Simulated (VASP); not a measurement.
# P (Im-3m) in VASP: a series of runs

Runs on P. Level: PBEsol+D3(BJ). Tasks: single point, relaxation of cell and atoms.

Everything below comes from runs of VASP 6.6.1. Logs are shortened: lines on timing, memory, paths and dates and some standing lists are left out, and cuts for length are marked.

**1. The cell of the first run**

Symmetry: Im-3m, No. 229, cubic system. Conventional cell: a = 2.320 Å, b = 2.320 Å, c = 2.320 Å, α = 90.00°, β = 90.00°, γ = 90.00°. Within 2.7 Å of P (site symmetry m-3m) lie 14 P at 2.01 to 2.32 Å.

This isn't the form of P at room conditions, which is orthorhombic.

**2. Single point, PBEsol+D3(BJ)**

INCAR

```
  ALGO = Normal
  EDIFF = 1E-6
  ENCUT = 500
  GGA = PS
  GGA_COMPAT = False
  ISIF = 2
  ISMEAR = 0
  IVDW = 12
  LASPH = True
  LCHARG = False
  LREAL = False
  LWAVE = False
  NBANDS = 8
  NELM = 120
  PREC = Accurate
  SIGMA = 0.1
```

KPOINTS

```
k-points
0
Gamma
  24 24 24
```

POSCAR

```
P
1.0
   -1.1602237706      1.1602237706      1.1602237706
    1.1602237706     -1.1602237706      1.1602237706
    1.1602237706      1.1602237706     -1.1602237706
P
1
Direct
    0.0000000000      0.0000000000      0.0000000000
```

Potentials or basis: VASP PAW PBE potentials, release 64 (P).

Started as:

```
$ cat potpaw_PBE.64/P/POTCAR > POTCAR
$ mpirun -np 1 vasp_std > vasp.out
```

OUTCAR:

```text
EDIFF = 1E-6
   ENCUT = 500
   GGA = PS
   ISIF = 2
   ISMEAR = 0
   IVDW = 12
   LASPH = True
   LREAL = False
   NELM = 120
   PREC = Accurate
 IVDW          = 12

 ion  position               nearest neighbor table
   1  0.000  0.000  0.000-

  LATTYP: Found a body centered cubic cell.
 ALAT       =     2.3204475412

  Lattice vectors:

 A1 = (  -1.1602237706,   1.1602237706,   1.1602237706)
 A2 = (   1.1602237706,  -1.1602237706,   1.1602237706)
 A3 = (   1.1602237706,   1.1602237706,  -1.1602237706)

Analysis of symmetry for initial positions (statically):
=====================================================================
 Subroutine PRICEL returns:
 Original cell was already a primitive cell.

 Routine SETGRP: Setting up the symmetry group for a
 body centered cubic supercell.

 Subroutine GETGRP returns: Found 48 space group operations
 (whereof 48 operations were pure point group operations)
 out of a pool of 48 trial point group operations.

The static configuration has the point symmetry O_h .

Analysis of symmetry for dynamics (positions and initial velocities):
=====================================================================
 Subroutine PRICEL returns:
 Original cell was already a primitive cell.

 Routine SETGRP: Setting up the symmetry group for a
 body centered cubic supercell.

 Subroutine GETGRP returns: Found 48 space group operations
 (whereof 48 operations were pure point group operations)
 out of a pool of 48 trial point group operations.

The dynamic configuration has the point symmetry O_h .

 Subroutine INISYM returns: Found 48 space group operations
 (whereof 48 operations are pure point group operations),
 and found     1 'primitive' translations

----------------------------------------------------------------------------------------

                                     Primitive cell

  volume of cell :       6.2472

  direct lattice vectors                    reciprocal lattice vectors
    -1.160223771  1.160223771  1.160223771     0.000000000  0.430951350  0.430951350
     1.160223771 -1.160223771  1.160223771     0.430951350  0.000000000  0.430951350
     1.160223771  1.160223771 -1.160223771     0.430951350  0.430951350  0.000000000

  length of vectors
     2.009566519  2.009566519  2.009566519     0.609457244  0.609457244  0.609457244

  position of ions in fractional coordinates (direct lattice)
     0.000000000  0.000000000  0.000000000

  ion indices of the primitive-cell ions
   primitive index   ion index
                 1           1

----------------------------------------------------------------------------------------

 KPOINTS: k-points

Automatic generation of k-mesh.
 Grid dimensions read from file:
 generate k-points for:   24   24   24

 Generating k-lattice:

  Cartesian coordinates                     Fractional coordinates (reciprocal lattice)
     0.000000000  0.017956306  0.017956306     0.041666667  0.000000000  0.000000000
     0.017956306  0.000000000  0.017956306     0.000000000  0.041666667  0.000000000
     0.017956306  0.017956306  0.000000000     0.000000000  0.000000000  0.041666667

  Length of vectors
     0.025394052  0.025394052  0.025394052

  Shift w.r.t. Gamma in fractional coordinates (k-lattice)
     0.000000000  0.000000000  0.000000000

 Subroutine IBZKPT returns following result:
 ===========================================

 Found    413 irreducible k-points:

 Following reciprocal coordinates:
            Coordinates               Weight
  0.000000  0.000000  0.000000      1.000000
  0.041667  0.000000  0.000000     12.000000
  0.083333  0.000000  0.000000     12.000000
  0.125000  0.000000  0.000000     12.000000
  0.166667  0.000000  0.000000     12.000000
  0.208333  0.000000  0.000000     12.000000
[... 16 lines left out ...]
  0.416667  0.041667 -0.000000     48.000000
  0.458333  0.041667  0.000000     48.000000
 [... further k-points ...]
   k-points           NKPTS =    413   k-points in BZ     NKDIM =    413   number of bands    NBANDS=      8
   number of dos      NEDOS =    301   number of ions     NIONS =      1
   total plane-waves  NPLWV =   4096
   dimension x,y,z NGX =    16 NGY =   16 NGZ =   16
   dimension x,y,z NGXF=    32 NGYF=   32 NGZF=   32
   ions per type =               1
   NGX,Y,Z   is equivalent  to a cutoff of  13.24, 13.24, 13.24 a.u.
   NGXF,Y,Z  is equivalent  to a cutoff of  26.47, 26.47, 26.47 a.u.
 SYSTEM =  unknown system
   PREC   = accura    normal or accurate (medium, high low for compatibility)
   ISTART =      0    job   : 0-new  1-cont  2-samecut
   ICHARG =      2    charge: 1-file 2-atom 10-const
   ISPIN  =      1    spin polarized calculation?
   LNONCOLLINEAR =      F non collinear calculations
   LSORBIT =      F    spin-orbit coupling
   LASPH  =      T    aspherical Exc in radial PAW
   ENCUT  =  500.0 eV  36.75 Ry    6.06 a.u.   3.66  3.66  3.66*2*pi/ulx,y,z
   NELM   =    120;   NELMIN=  2; NELMDL= -5     # of ELM steps
   EDIFF  = 0.1E-05   stopping-criterion for ELM
   LREAL  =      F    real-space projection
   EDIFFG = 0.1E-04   stopping-criterion for IOM
   NSW    =      0    number of steps for IOM
   IBRION =     -1    ionic relax: 0-MD 1-quasi-New 2-CG
   NFREE  =      0    steps in history (QN), initial steepest desc. (CG)
   ISIF   =      2    stress and relaxation
   ISYM   =      2    0-nonsym 1-usesym 2-fastsym
   POTIM  = 0.5000    time-step for ionic-motion
   TEBEG  =    0.0;   TEEND  =   0.0 temperature during run
   PSTRESS=    0.0 pullay stress
   NELECT =       5.0000    total number of electrons
   NUPDOWN=      -1.0000    fix difference up-down
   EMIN   =  10.00;   EMAX   =-10.00  energy-range for DOS
   EFERMI =   0.00;   METHOD = LEGACY
   ISMEAR =     0;   SIGMA  =   0.10  broadening in eV -4-tet -1-fermi 0-gaus
   EFERMI_NEDOS =   21; number of points for ismear=-14 and -15
   IALGO  =     38    algorithm
   IMIX   =      4    mixing-type and parameters
     AMIX     =   0.40;   BMIX     =  1.00
     AMIX_MAG =   1.60;   BMIX_MAG =  1.00
  volume/ion in A,a.u.               =       6.25        42.16
  Fermi-wavevector in a.u.,A,eV,Ry     =   1.519975  2.872336 31.433861  2.310324
  Thomas-Fermi vector in A             =   2.628888
   LORBIT       =      0    0 simple, 1 ext, 2 COOP (PROOUT), +10 PAW based schemes
   GGA     = PS    functional components
   LHFCALC =     F    Hartree Fock is set to
   AEXX    =    0.0000 exact exchange contribution
   IVDW    =    12    specifies the selected vdW correction
   LEPSILON=     F    determine dielectric tensor
   LRPA    =     F    only Hartree local field effects (RPA)
 non-spin polarized calculation
 Gauss-broadening in eV      SIGMA  =   0.10
  energy-cutoff  :      500.00
  volume of cell :        6.25
 maximum number of plane-waves:       168
   NGX =  7   NGY =  7   NGZ =  7

 number of electron       5.0000001 magnetization

 Free energy of the ion-electron system (eV)
  ---------------------------------------------------
  ext. energy  EPLUGINS =         0.00000000
  ---------------------------------------------------
  free energy    TOTEN  =        -0.23303956 eV

  energy without entropy =       -0.23193868  energy(sigma->0) =       -0.23248912

 E-fermi :  26.2547     XC(G=0): -15.4831

 val. band max:       26.2119344571   @ k =   0.2083   0.0417   0.0417
 cond. band min:      26.2690551184   @ k =   0.2083   0.0833   0.0000
 fundamental gap:      0.0571206613
 Fermi energy:        26.2546638240

 k-point     1 :       0.0000    0.0000    0.0000
  band No.  band energies     occupation
      1      -1.8263      2.00000
      2      41.2327      0.00000
      3      41.2327      0.00000
      4      41.2327      0.00000
      5      46.6733      0.00000
      6      46.6733      0.00000
      7      46.6733      0.00000
      8      47.8164      0.00000

 k-point     2 :       0.0417    0.0000    0.0000
  band No.  band energies     occupation
      1      -1.7350      2.00000
      2      40.3361      0.00000
      3      40.8143      0.00000
      4      40.8716      0.00000
      5      45.9271      0.00000
      6      46.5807      0.00000
      7      47.2392      0.00000
      8      47.2516      0.00000

 k-point     3 :       0.0833    0.0000    0.0000
  band No.  band energies     occupation
      1      -1.4612      2.00000
      2      38.0639      0.00000
      3      39.8849      0.00000
      4      39.9564      0.00000
      5      44.6513      0.00000
      6      45.6485      0.00000
      7      47.5362      0.00000
      8      48.6549      0.00000

 k-point     4 :       0.1250    0.0000    0.0000
  band No.  band energies     occupation
      1      -1.0059      2.00000
      2      35.1719      0.00000
      3      38.7806      0.00000
      4      38.8298      0.00000
      5      43.3285      0.00000
      6      44.7795      0.00000
      7      48.2018      0.00000
      8      49.0963      0.00000

 k-point     5 :       0.1667    0.0000    0.0000
  band No.  band energies     occupation
      1      -0.3707      2.00000
      2      32.1095      0.00000
      3      37.5478      0.00000
      4      37.8086      0.00000
      5      42.0793      0.00000
      6      44.0115      0.00000
      7      49.0377      0.00000
      8      49.6028      0.00000
[... 177 lines left out ...]
 k-point    22 :       0.3750    0.0417    0.0000
  band No.  band energies     occupation
      1       6.2633      2.00000
      2      16.7900      2.00000
      3      31.6166      0.00000
      4      34.2028      0.00000
      5      38.2004      0.00000
      6      41.5828      0.00000
      7      53.3645      0.00000
      8      56.9217      0.00000

 k-point    23 :       0.4167    0.0417   -0.0000
  band No.  band energies     occupation
      1       7.9480      2.00000
      2      14.4866      2.00000
      3      31.2797      0.00000
      4      33.9331      0.00000
      5      37.8898      0.00000
      6      41.3310      0.00000
      7      54.4213      0.00000
      8      58.1039      0.00000

 k-point    24 :       0.4583    0.0417    0.0000
  band No.  band energies     occupation
      1       9.5948      2.00000
      2      12.5305      2.00000
      3      31.1106      0.00000
      4      33.7985      0.00000
      5      37.7343      0.00000
      6      41.2025      0.00000
      7      55.1470      0.00000
      8      58.7285      0.00000

 [... further k-points ...]

------------------------ aborting loop because EDIFF is reached ----------------------------------------

 Edisp (eV)   -0.91996

 E8    (eV) :    -0.5471

  FORCE on cell =-STRESS in cart. coord.  units (eV):
  Direction    XX          YY          ZZ          XY          YZ          ZX
  --------------------------------------------------------------------------------------
  -------------------------------------------------------------------------------------
  Total      15.49450    15.49450    15.49450     0.00000     0.00000     0.00000
  in kB    3973.77042  3973.77042  3973.77042     0.00000     0.00000     0.00000
  external pressure =     3973.77 kB  Pullay stress =        0.00 kB

 VOLUME and BASIS-vectors are now :
 -----------------------------------------------------------------------------
  energy-cutoff  :      500.00
  volume of cell :        6.25
      direct lattice vectors                 reciprocal lattice vectors
    -1.160223771  1.160223771  1.160223771     0.000000000  0.430951350  0.430951350
     1.160223771 -1.160223771  1.160223771     0.430951350  0.000000000  0.430951350
     1.160223771  1.160223771 -1.160223771     0.430951350  0.430951350  0.000000000

 POSITION                                       TOTAL-FORCE (eV/Angst)
 -----------------------------------------------------------------------------------
      0.00000      0.00000      0.00000         0.000000      0.000000      0.000000
 -----------------------------------------------------------------------------------
    total drift:                               -0.000000     -0.000000      0.000000

  FREE ENERGIE OF THE ION-ELECTRON SYSTEM (eV)
  ---------------------------------------------------
  free  energy   TOTEN  =        -1.1529986465 eV

  energy  without entropy=       -1.1518977686  energy(sigma->0) =       -1.15244821
```

Wall time 5.4 s (1 thread of Intel Xeon 8481C, shared host); peak memory 0.13 GiB.

What came out:

| Property | Result |
| --- | --- |
| Free energy | -1.1530 eV |
| Pressure | 397.4 GPa |
| Band gap on the k mesh | zero (an odd number of electrons rules out a gap without spin polarisation) |
| Dispersion energy per atom | -0.920 eV |

Caveat: the cell stands under pressure; the PAW data sets were made with another functional, which shifts forces and pressure a little; an odd number of electrons without spin polarisation forces a metal; a magnetic or distorted state may lie lower.

**3. Relaxation of cell and atoms, PBEsol+D3(BJ), target pressure 400 GPa, at which the enthalpy is minimised**

This run uses another cell than the first one, of 6.79 Å³/atom.

INCAR

```
ALGO = Normal
EDIFF = 1E-7
EDIFFG = -0.004
ENCUT = 500
GGA = PS
GGA_COMPAT = False
IBRION = 2
ISIF = 3
ISMEAR = 0
IVDW = 12
LASPH = True
LCHARG = False
LREAL = False
LWAVE = False
NELM = 120
NELMIN = 4
NSW = 70
PREC = Accurate
PSTRESS = 4000.0
SIGMA = 0.1
```

KPOINTS is that of step 2.

POSCAR

```
P
1.0
   -1.1926432198      1.1926432198      1.1926432198
    1.1926432198     -1.1926432198      1.1926432198
    1.1926432198      1.1926432198     -1.1926432198
P
1
Direct
    0.0000000000      0.0000000000      0.0000000000
```

Potentials or basis: VASP PAW PBE potentials, release 64 (P).

Started as:

```
$ cat potpaw_PBE.64/P/POTCAR > POTCAR
$ mpirun -np 1 vasp_std > vasp.out
```

OUTCAR:

```text
EDIFF = 1E-7
   EDIFFG = -0.004
   ENCUT = 500
   GGA = PS
   IBRION = 2
   ISIF = 3
   ISMEAR = 0
   IVDW = 12
   LASPH = True
   LREAL = False
   NELM = 120
   NELMIN = 4
   NSW = 70
   PREC = Accurate
   PSTRESS = 4000.0
 IVDW          = 12

 ion  position               nearest neighbor table
   1  0.000  0.000  0.000-

  LATTYP: Found a body centered cubic cell.
 ALAT       =     2.3852864396

  Lattice vectors:

 A1 = (  -1.1926432198,   1.1926432198,   1.1926432198)
 A2 = (   1.1926432198,  -1.1926432198,   1.1926432198)
 A3 = (   1.1926432198,   1.1926432198,  -1.1926432198)

Analysis of symmetry for initial positions (statically):
=====================================================================
 Subroutine PRICEL returns:
 Original cell was already a primitive cell.

 Routine SETGRP: Setting up the symmetry group for a
 body centered cubic supercell.

 Subroutine GETGRP returns: Found 48 space group operations
 (whereof 48 operations were pure point group operations)
 out of a pool of 48 trial point group operations.

The static configuration has the point symmetry O_h .

Analysis of symmetry for dynamics (positions and initial velocities):
=====================================================================
 Subroutine PRICEL returns:
[... 139 lines left out ...]
 non-spin polarized calculation
 Gauss-broadening in eV      SIGMA  =   0.10
  energy-cutoff  :      500.00
  volume of cell :        6.79
 maximum number of plane-waves:       180
   NGX =  7   NGY =  7   NGZ =  7

--------------------------------------- Ionic step        1  -------------------------------------------

 number of electron       4.9999999 magnetization

 Free energy of the ion-electron system (eV)
  ---------------------------------------------------
  ext. energy  EPLUGINS =         0.00000000
  ---------------------------------------------------
  free energy    TOTEN  =        -1.46758729 eV

  energy without entropy =       -1.46620340  energy(sigma->0) =       -1.46689534

------------------------ aborting loop because EDIFF is reached ----------------------------------------

 Edisp (eV)   -0.84636

 E8    (eV) :    -0.5033
[... 155 lines left out ...]
--------------------------------------- Ionic step        5  -------------------------------------------

 number of electron       5.0000001 magnetization

 Free energy of the ion-electron system (eV)
  ---------------------------------------------------
  ext. energy  EPLUGINS =         0.00000000
  ---------------------------------------------------
  free energy    TOTEN  =        -0.20159238 eV

  energy without entropy =       -0.20048764  energy(sigma->0) =       -0.20104001

 E-fermi :  26.3053     XC(G=0): -15.4930

 val. band max:       26.2620448425   @ k =  -0.2917   0.4167   0.0417
 cond. band min:      26.3161556742   @ k =   0.2083   0.0833   0.0000
 fundamental gap:      0.0541108318
 Fermi energy:        26.3052545187

 k-point     1 :       0.0000    0.0000    0.0000
  band No.  band energies     occupation
      1      -1.8103      2.00000
      2      41.2926      0.00000
      3      41.2926      0.00000
      4      41.2926      0.00000
      5      46.7713      0.00000
      6      46.7713      0.00000
[... 199 lines left out ...]
 k-point    24 :       0.4583    0.0417    0.0000
  band No.  band energies     occupation
      1       9.6217      2.00000
      2      12.5654      2.00000
      3      31.1594      0.00000
      4      33.8652      0.00000
      5      37.7993      0.00000
      6      41.2758      0.00000

 [... further k-points ...]

------------------------ aborting loop because EDIFF is reached ----------------------------------------

 Edisp (eV)   -0.92177

 E8    (eV) :    -0.5482
[... 28 lines left out ...]
  energy  without entropy=       -1.1222621877  energy(sigma->0) =       -1.12281456

  enthalpy is  TOTEN    =        14.4429509665 eV   P V=       15.5663178936

 reached required accuracy - stopping structural energy minimisation
```

OSZICAR:

```text
N       E                     dE             d eps       ncg     rms          rms(c)
DAV:   1     0.400710310445E+01    0.40071E+01   -0.26464E+03  6018   0.632E+02
DAV:   2    -0.149920358928E+01   -0.55063E+01   -0.50910E+01  7314   0.671E+01
DAV:   3    -0.152609954835E+01   -0.26896E-01   -0.26864E-01  5742   0.522E+00
[... 37 lines left out ...]
DAV:   2    -0.201636304245E+00    0.87120E-04   -0.39304E-05  5844   0.769E-02    0.158E-01
DAV:   3    -0.201591878405E+00    0.44426E-04   -0.40217E-05  5664   0.554E-02    0.180E-02
DAV:   4    -0.201592056947E+00   -0.17854E-06   -0.45323E-08  6552   0.282E-03    0.756E-03
DAV:   5    -0.201592386756E+00   -0.32981E-06   -0.82591E-08  3198   0.263E-03    0.333E-04
DAV:   6    -0.201592379279E+00    0.74770E-08   -0.13651E-09  2646   0.506E-04
   5 F= 0.14442951E+02 E0= 0.14443503E+02  d E =-.184178E+00
```

Run time: 17 s. Hardware: 1 thread of Intel Xeon 8481C, shared host; peak memory 0.14 GiB.

Results:

| Property | Result |
| --- | --- |
| Free energy | -1.1234 eV |
| Relaxed volume | 6.24 Å³/atom |
| Relaxed cell | a = 2.008 Å, b = 2.008 Å, c = 2.008 Å, α = 109.47°, β = 109.47°, γ = 109.47° |
| Space group after relaxing (to 0.1 Å) | Im-3m (No. 229) |
| Energy change on relaxing (the run minimises the enthalpy) | +1190.6 meV/atom |
| Ionic steps | 5 |
| Pressure after relaxing | 400.0 GPa |
| Band gap on the k mesh | zero (an odd number of electrons rules out a gap without spin polarisation) |
| Dispersion energy per atom | -0.922 eV |

Step by step:
```tsv
step	energy change (eV)	largest force (eV/Å)	pressure (GPa)	volume (Å³)
1	0.0000	0.0000	298.30	6.79
2	20.2302	0.0000	2471.80	3.37
3	0.8593	0.0000	371.22	6.37
4	1.0801	0.0000	390.40	6.28
5	1.1906	0.0000	399.99	6.24
```

Final structure:
```yaml
crystal:
  lattice:
    - [-1.15947, 1.15947, 1.15947]
    - [1.15947, -1.15947, 1.15947]
    - [1.15947, 1.15947, -1.15947]
  atoms:
    - { symbol: P, position: [0.00000, 0.00000, 0.00000] }
```

Levels at points of the mesh, in eV from the Fermi level:
| k point | band 1 | band 2 | band 3 | band 4 | band 5 | band 6 |
| --- | --- | --- | --- | --- | --- | --- |
| (0.00, 0.00, 0.00) | -28.12 | 14.99 | 14.99 | 14.99 | 20.47 | 20.47 |
| (0.50, 0.00, 0.00) | -16.34 | -14.25 | 5.91 | 7.56 | 10.95 | 14.21 |
| (0.50, 0.50, 0.50) | -4.56 | -4.56 | -4.56 | -3.56 | -3.56 | 6.97 |

Caveat: the cell is relaxed towards a set pressure, so the run minimises the enthalpy, not the energy; the PAW data sets were made with another functional, which shifts forces and pressure a little; an odd number of electrons without spin polarisation forces a metal; a magnetic or distorted state may lie lower.

(Part 1 of 2 ends here.)

The gap in the log of VASP goes by the Fermi energy; the results here count the filled bands.